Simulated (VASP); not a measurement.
The system is V.

```xyz
1
Lattice="-1.5160 1.5160 1.5160 1.5160 -1.5160 1.5160 1.5160 1.5160 -1.5160" Properties=species:S:1:pos:R:3 pbc="T T T"
V     0.0000    0.0000    0.0000
```

Base run:

* Program: VASP 6.6.1
* Functional: PBE
* Potentials or basis: VASP PAW PBE potentials, release 64 (V_sv)
* Cutoff: 500 eV
* k mesh: 11 × 11 × 11
* Occupations: fermi-dirac, width 0.003 eV
* Spin: collinear spin, ferromagnetic start
* Starting moments: [2.0] μB

Its results: pressure -6.2 GPa; net moment -0.02 μB per cell.

Q: The run is repeated on the same cell with these changes: occupations from fermi-dirac, width 0.003 eV to gaussian, width 0.1 eV. What comes out?

A: Pressure -5.7 GPa; net moment 0.00 μB per cell.

Caveats: the cell stands under tension; the moments typed at the start vanished in this run.

Timing: of two timed runs behind this (PBE single point), the shorter took 24 s of wall time and the longer 27 s, on one MPI rank of Intel Xeon 8481C. Launch command: `mpirun -np 1 vasp_std > vasp.out`. The hosts were shared with other jobs.
